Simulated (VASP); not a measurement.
# Br (Pm-3m) in VASP: further runs

Runs on Br. Level: LDA. Tasks: single point, relaxation of cell and atoms.

Program: VASP 6.6.1. These are calculated values, not measurements. Logs are shortened: lines on timing, memory, paths and dates and some standing lists are left out, and cuts for length are marked.

## Step 1: The cell of the first run

It takes space group Pm-3m (No. 221, cubic). The conventional cell has a = 4.348 Å, b = 4.348 Å, c = 4.348 Å, α = 90.00°, β = 90.00°, γ = 90.00°. Within 4.0 Å of Br (site symmetry 4/mmm) lie 8 Br at 3.07 Å.

## Step 2: Single point, LDA

Input file INCAR:

```
PREC = Accurate
ENCUT = 500
EDIFF = 1E-6
ISMEAR = -1
SIGMA = 0.15
LREAL = F
LASPH = T
NELM = 120
ALGO = Normal
ISIF = 2
LWAVE = F
LCHARG = F
GGA = CA
NBANDS = 18
GGA_COMPAT = F
```

Input file KPOINTS:

```
regular mesh
0
Gamma
  4 4 4
```

Input file POSCAR:

```
Br
1.0
    4.3478268313      0.0000000000      0.0000000000
    0.0000000000      4.3478268313      0.0000000000
    0.0000000000      0.0000000000      4.3478268313
Br
3
Direct
    0.5000000000      0.0000000000      0.0000000000
    0.0000000000      0.5000000000      0.0000000000
    0.0000000000      0.0000000000      0.5000000000
```

Potentials or basis: VASP PAW LDA potentials, release 64 (Br).

Started as:

```
cat potpaw_LDA.64/Br/POTCAR > POTCAR
mpirun -np 1 vasp_std > vasp.out
```

OUTCAR:

```text
PREC = Accurate
   ENCUT = 500
   EDIFF = 1E-6
   ISMEAR = -1
   LREAL = F
   LASPH = T
   NELM = 120
   ISIF = 2
   GGA = CA

 ion  position               nearest neighbor table
   1  0.500  0.000  0.000-
   2  0.000  0.500  0.000-
   3  0.000  0.000  0.500-

  LATTYP: Found a simple cubic cell.
 ALAT       =     4.3478268313

  Lattice vectors:

 A1 = (   4.3478268313,   0.0000000000,   0.0000000000)
 A2 = (   0.0000000000,   4.3478268313,   0.0000000000)
 A3 = (   0.0000000000,   0.0000000000,   4.3478268313)

Analysis of symmetry for initial positions (statically):
=====================================================================
 Subroutine PRICEL returns:
 Original cell was already a primitive cell.

 Routine SETGRP: Setting up the symmetry group for a
 simple cubic supercell.

 Subroutine GETGRP returns: Found 48 space group operations
 (whereof 48 operations were pure point group operations)
 out of a pool of 48 trial point group operations.

The static configuration has the point symmetry O_h .

Analysis of symmetry for dynamics (positions and initial velocities):
=====================================================================
 Subroutine PRICEL returns:
 Original cell was already a primitive cell.

 Routine SETGRP: Setting up the symmetry group for a
 simple cubic supercell.

 Subroutine GETGRP returns: Found 48 space group operations
 (whereof 48 operations were pure point group operations)
 out of a pool of 48 trial point group operations.

The dynamic configuration has the point symmetry O_h .

 Subroutine INISYM returns: Found 48 space group operations
 (whereof 48 operations are pure point group operations),
 and found     1 'primitive' translations

----------------------------------------------------------------------------------------

                                     Primitive cell

  volume of cell :      82.1896

  direct lattice vectors                    reciprocal lattice vectors
     4.347826831  0.000000000  0.000000000     0.229999961  0.000000000  0.000000000
     0.000000000  4.347826831  0.000000000     0.000000000  0.229999961  0.000000000
     0.000000000  0.000000000  4.347826831     0.000000000  0.000000000  0.229999961

  length of vectors
     4.347826831  4.347826831  4.347826831     0.229999961  0.229999961  0.229999961

  position of ions in fractional coordinates (direct lattice)
     0.500000000  0.000000000  0.000000000
     0.000000000  0.500000000  0.000000000
     0.000000000  0.000000000  0.500000000

  ion indices of the primitive-cell ions
   primitive index   ion index
                 1           1
                 2           2
                 3           3

----------------------------------------------------------------------------------------

 KPOINTS: regular mesh

Automatic generation of k-mesh.
 Grid dimensions read from file:
 generate k-points for:    4    4    4

 Generating k-lattice:

  Cartesian coordinates                     Fractional coordinates (reciprocal lattice)
     0.057499990  0.000000000  0.000000000     0.250000000  0.000000000  0.000000000
     0.000000000  0.057499990  0.000000000     0.000000000  0.250000000  0.000000000
     0.000000000  0.000000000  0.057499990     0.000000000  0.000000000  0.250000000

  Length of vectors
     0.057499990  0.057499990  0.057499990

  Shift w.r.t. Gamma in fractional coordinates (k-lattice)
     0.000000000  0.000000000  0.000000000

 Subroutine IBZKPT returns following result:
 ===========================================

 Found     10 irreducible k-points:

 Following reciprocal coordinates:
            Coordinates               Weight
  0.000000  0.000000  0.000000      1.000000
  0.250000  0.000000  0.000000      6.000000
  0.500000  0.000000  0.000000      3.000000
  0.250000  0.250000  0.000000     12.000000
  0.500000  0.250000  0.000000     12.000000
  0.500000  0.500000  0.000000      3.000000
  0.250000  0.250000  0.250000      8.000000
  0.500000  0.250000  0.250000     12.000000
  0.500000  0.500000  0.250000      6.000000
  0.500000  0.500000  0.500000      1.000000
   k-points           NKPTS =     10   k-points in BZ     NKDIM =     10   number of bands    NBANDS=     18
   number of dos      NEDOS =    301   number of ions     NIONS =      3
   total plane-waves  NPLWV =  32768
   dimension x,y,z NGX =    32 NGY =   32 NGZ =   32
   dimension x,y,z NGXF=    64 NGYF=   64 NGZF=   64
   ions per type =               3
   NGX,Y,Z   is equivalent  to a cutoff of  12.24, 12.24, 12.24 a.u.
   NGXF,Y,Z  is equivalent  to a cutoff of  24.47, 24.47, 24.47 a.u.
 SYSTEM =  unknown system
   PREC   = accura    normal or accurate (medium, high low for compatibility)
   ISTART =      0    job   : 0-new  1-cont  2-samecut
   ICHARG =      2    charge: 1-file 2-atom 10-const
   ISPIN  =      1    spin polarized calculation?
   LNONCOLLINEAR =      F non collinear calculations
   LSORBIT =      F    spin-orbit coupling
   LASPH  =      T    aspherical Exc in radial PAW
   ENCUT  =  500.0 eV  36.75 Ry    6.06 a.u.   7.93  7.93  7.93*2*pi/ulx,y,z
   NELM   =    120;   NELMIN=  2; NELMDL= -5     # of ELM steps
   EDIFF  = 0.1E-05   stopping-criterion for ELM
   LREAL  =      F    real-space projection
   EDIFFG = 0.1E-04   stopping-criterion for IOM
   NSW    =      0    number of steps for IOM
   IBRION =     -1    ionic relax: 0-MD 1-quasi-New 2-CG
   NFREE  =      0    steps in history (QN), initial steepest desc. (CG)
   ISIF   =      2    stress and relaxation
   ISYM   =      2    0-nonsym 1-usesym 2-fastsym
   POTIM  = 0.5000    time-step for ionic-motion
   TEBEG  =    0.0;   TEEND  =   0.0 temperature during run
   PSTRESS=    0.0 pullay stress
   NELECT =      21.0000    total number of electrons
   NUPDOWN=      -1.0000    fix difference up-down
   EMIN   =  10.00;   EMAX   =-10.00  energy-range for DOS
   EFERMI =   0.00;   METHOD = LEGACY
   ISMEAR =    -1;   SIGMA  =   0.15  broadening in eV -4-tet -1-fermi 0-gaus
   EFERMI_NEDOS =   21; number of points for ismear=-14 and -15
   IALGO  =     38    algorithm
   IMIX   =      4    mixing-type and parameters
     AMIX     =   0.40;   BMIX     =  1.00
     AMIX_MAG =   1.60;   BMIX_MAG =  1.00
  volume/ion in A,a.u.               =      27.40       184.88
  Fermi-wavevector in a.u.,A,eV,Ry     =   1.038825  1.963094 14.682825  1.079157
  Thomas-Fermi vector in A             =   2.173327
   LORBIT       =      0    0 simple, 1 ext, 2 COOP (PROOUT), +10 PAW based schemes
   GGA     = CA    functional components
   LHFCALC =     F    Hartree Fock is set to
   AEXX    =    0.0000 exact exchange contribution
   IVDW    =     0    specifies the selected vdW correction
   LEPSILON=     F    determine dielectric tensor
   LRPA    =     F    only Hartree local field effects (RPA)
 non-spin polarized calculation
  energy-cutoff  :      500.00
  volume of cell :       82.19
 maximum number of plane-waves:      2176
 NGX is ok and might be reduce to    32

 number of electron      20.9999998 magnetization

 Free energy of the ion-electron system (eV)
  ---------------------------------------------------
  ext. energy  EPLUGINS =         0.00000000
  ---------------------------------------------------
  free energy    TOTEN  =        -4.96923296 eV

  energy without entropy =       -4.65065772  energy(sigma->0) =       -4.80994534

 E-fermi :   1.8138     XC(G=0):  -9.2546

 val. band max:        1.8065575424   @ k =   0.5000   0.2500   0.0000
 cond. band min:       1.8178897276   @ k =   0.5000   0.2500   0.2500
 fundamental gap:      0.0113321852
 Fermi energy:         1.8137968994

 k-point     1 :       0.0000    0.0000    0.0000
  band No.  band energies     occupation
      1     -14.4090      2.00000
      2     -11.8122      2.00000
      3     -11.8122      2.00000
      4      -2.8527      2.00000
      5      -2.8527      2.00000
      6      -2.8527      2.00000
[... 10 lines left out ...]
     17      10.1283      0.00000
     18      10.1283      0.00000

 k-point     2 :       0.2500    0.0000    0.0000
  band No.  band energies     occupation
      1     -14.1473      2.00000
      2     -12.2424      2.00000
      3     -11.7879      2.00000
      4      -2.5456      2.00000
      5      -2.5456      2.00000
      6      -2.2962      2.00000
[... 10 lines left out ...]
     17      11.0539      0.00000
     18      11.3733      0.00000

 k-point     3 :       0.5000    0.0000    0.0000
  band No.  band energies     occupation
      1     -13.6918      2.00000
      2     -12.8562      2.00000
      3     -11.7634      2.00000
      4      -2.0683      2.00000
      5      -2.0683      2.00000
      6      -1.0470      2.00000
[... 10 lines left out ...]
     17      12.2704      0.00000
     18      12.2704      0.00000

 k-point     4 :       0.2500    0.2500    0.0000
  band No.  band energies     occupation
      1     -13.8958      2.00000
      2     -12.3327      2.00000
      3     -12.0277      2.00000
      4      -2.8792      2.00000
      5      -2.2217      2.00000
      6      -1.3524      2.00000
[... 10 lines left out ...]
     17      11.1717      0.00000
     18      11.6574      0.00000

 k-point     5 :       0.5000    0.2500    0.0000
  band No.  band energies     occupation
      1     -13.4420      2.00000
      2     -12.8100      2.00000
      3     -12.0798      2.00000
      4      -2.4723      2.00000
      5      -2.2974      2.00000
      6      -1.6876      2.00000
[... 10 lines left out ...]
     17      12.3697      0.00000
     18      12.4742      0.00000

 k-point     6 :       0.5000    0.5000    0.0000
  band No.  band energies     occupation
      1     -12.8270      2.00000
      2     -12.7624      2.00000
      3     -12.7624      2.00000
      4      -2.9586      2.00000
      5      -2.6389      2.00000
      6      -0.8205      2.00000
[... 10 lines left out ...]
     17      12.8866      0.00000
     18      12.8934      0.00000

 k-point     7 :       0.2500    0.2500    0.2500
  band No.  band energies     occupation
      1     -13.6635      2.00000
      2     -12.2961      2.00000
      3     -12.2961      2.00000
      4      -3.4797      2.00000
      5      -1.7089      2.00000
      6      -1.7089      2.00000
[... 10 lines left out ...]
     17      11.1494      0.00000
     18      13.3529      0.00000

 k-point     8 :       0.5000    0.2500    0.2500
  band No.  band energies     occupation
      1     -13.2352      2.00000
      2     -12.7646      2.00000
      3     -12.2587      2.00000
      4      -3.5185      2.00000
      5      -2.3128      2.00000
      6      -2.0940      2.00000
[... 10 lines left out ...]
     17      13.0537      0.00000
     18      13.1279      0.00000

 k-point     9 :       0.5000    0.5000    0.2500
  band No.  band energies     occupation
      1     -12.7517      2.00000
      2     -12.7180      2.00000
      3     -12.7180      2.00000
      4      -3.9439      2.00000
      5      -2.8797      2.00000
      6      -2.1273      2.00000
[... 10 lines left out ...]
     17      12.7309      0.00000
     18      12.7309      0.00000

 k-point    10 :       0.5000    0.5000    0.5000
  band No.  band energies     occupation
      1     -12.6724      2.00000
      2     -12.6724      2.00000
      3     -12.6724      2.00000
      4      -4.6753      2.00000
      5      -2.7967      2.00000
      6      -2.7967      2.00000
[... 10 lines left out ...]
     17      14.1042      0.00000
     18      14.1042      0.00000

------------------------ aborting loop because EDIFF is reached ----------------------------------------

  FORCE on cell =-STRESS in cart. coord.  units (eV):
  Direction    XX          YY          ZZ          XY          YZ          ZX
  --------------------------------------------------------------------------------------
  -------------------------------------------------------------------------------------
  Total        0.5611188      0.5611188      0.5611188      0.0000000      0.0000000     -0.0000000
  in kB       10.9382705     10.9382705     10.9382705      0.0000000      0.0000000     -0.0000000
  external PRESSURE =      10.9382705 kB  Pullay stress =       0.0000000 kB

 VOLUME and BASIS-vectors are now :
 -----------------------------------------------------------------------------
  energy-cutoff  :      500.00
  volume of cell :       82.19
      direct lattice vectors                 reciprocal lattice vectors
     4.347826831  0.000000000  0.000000000     0.229999961  0.000000000  0.000000000
     0.000000000  4.347826831  0.000000000     0.000000000  0.229999961  0.000000000
     0.000000000  0.000000000  4.347826831     0.000000000  0.000000000  0.229999961

 POSITION                                       TOTAL-FORCE (eV/Angst)
 -----------------------------------------------------------------------------------
      2.17391      0.00000      0.00000         0.000000      0.000000      0.000000
      0.00000      2.17391      0.00000         0.000000      0.000000      0.000000
      0.00000      0.00000      2.17391         0.000000      0.000000      0.000000
 -----------------------------------------------------------------------------------
    total drift:                                0.000000      0.000000     -0.000000

  FREE ENERGIE OF THE ION-ELECTRON SYSTEM (eV)
  ---------------------------------------------------
  free  energy   TOTEN  =        -4.9692329623 eV

  energy  without entropy=       -4.6506577194  energy(sigma->0) =       -4.80994534
```

Wall time 5.7 s (1 thread of Intel Xeon Platinum 8375C at 2.90GHz (Ice Lake), shared host); peak memory 0.15 GiB.

What came out:

```yaml
Free_energy: -4.9692 eV
Pressure: 1.1 GPa
Band_gap_on_the_k_mesh: zero (an odd number of electrons rules out a gap without spin polarisation)
```

Caveat: the k points lie up to 0.36 Å⁻¹ apart, too coarse for converged energies and pressures of a metal; an odd number of electrons without spin polarisation forces a metal; a magnetic or distorted state may lie lower.

## Step 3: Relaxation of cell and atoms, LDA, target pressure 1 GPa, at which the enthalpy is minimised

This run uses another cell than the first one, of 32.40 Å³/atom.

Input file INCAR:

```
PREC = Accurate ; ENCUT = 500
EDIFF = 1E-7 ; ISMEAR = -1
SIGMA = 0.15 ; LREAL = F
LASPH = T ; NELM = 120
ALGO = Normal ; ISIF = 3
LWAVE = F ; LCHARG = F
IBRION = 2 ; NSW = 80
EDIFFG = -0.01 ; PSTRESS = 10.0
GGA_COMPAT = F ; NELMIN = 4
```

KPOINTS is that of step 2.

Input file POSCAR:

```
Br
1.0
    4.5976400000      0.0000000000      0.0000000000
    0.0000000000      4.5976400000      0.0000000000
    0.0000000000      0.0000000000      4.5976400000
Br
3
Direct
    0.5000000000      0.0000000000      0.0000000000
    0.0000000000      0.5000000000      0.0000000000
    0.0000000000      0.0000000000      0.5000000000
```

Potentials or basis: VASP PAW LDA potentials, release 64 (Br).

Started as:

```
cat potpaw_LDA.64/Br/POTCAR > POTCAR
mpirun -np 1 vasp_std > vasp.out
```

Run time: 27 s. Hardware: 1 thread of Intel Xeon Platinum 8375C at 2.90GHz (Ice Lake), shared host; peak memory 0.17 GiB.

The run converged. Its results:

- Free energy: -4.9709 eV
- Relaxed volume: 27.46 Å³/atom
- Relaxed cell: a = 4.351 Å, b = 4.351 Å, c = 4.351 Å, α = 90.00°, β = 90.00°, γ = 90.00°
- Space group after relaxing (to 0.1 Å): Pm-3m (No. 221)
- Energy change on relaxing (the run minimises the enthalpy): -52.1 meV/atom
- Ionic steps: 5
- Pressure after relaxing: 1.0 GPa
- Band gap on the k mesh: zero (an odd number of electrons rules out a gap without spin polarisation)

Step by step:
| step | energy change (eV) | largest force (eV/Å) | pressure (GPa) | volume (Å³) |
| --- | --- | --- | --- | --- |
| 1 | 0.0000 | 0.0000 | -3.54 | 97.19 |
| 2 | -0.1626 | 0.0000 | -0.15 | 84.85 |
| 3 | -0.1570 | 0.0000 | 0.93 | 82.50 |
| 4 | -0.1552 | 0.0000 | 1.08 | 82.22 |
| 5 | -0.1564 | 0.0000 | 0.99 | 82.39 |

Final structure:
```
Br
1.0
     4.35139    0.00000    0.00000
     0.00000    4.35139    0.00000
     0.00000    0.00000    4.35139
Br
3
Direct
  0.50000 0.00000 0.00000
  0.00000 0.50000 0.00000
  0.00000 0.00000 0.50000
```

Levels at points of the mesh, in eV from the Fermi level:
```csv
k point,band 7,band 8,band 9,band 10,band 11,band 12,band 13,band 14
"(0.00, 0.00, 0.00)",-1.14,-1.14,-1.14,0.49,0.49,0.49,3.99,7.37
"(0.50, 0.00, 0.00)",-2.42,-2.22,-2.22,-1.84,-0.02,-0.02,6.81,7.73
"(0.50, 0.50, 0.00)",-2.28,-2.28,-2.12,-2.12,0.41,0.79,7.57,8.22
"(0.50, 0.50, 0.50)",-4.59,0.49,0.49,0.82,0.82,0.82,4.44,9.53
```

Caveat: the cell is relaxed towards a set pressure, so the run minimises the enthalpy, not the energy; the volume moved by over 15 % at a fixed basis, so the end points are rough; an odd number of electrons without spin polarisation forces a metal; a magnetic or distorted state may lie lower.
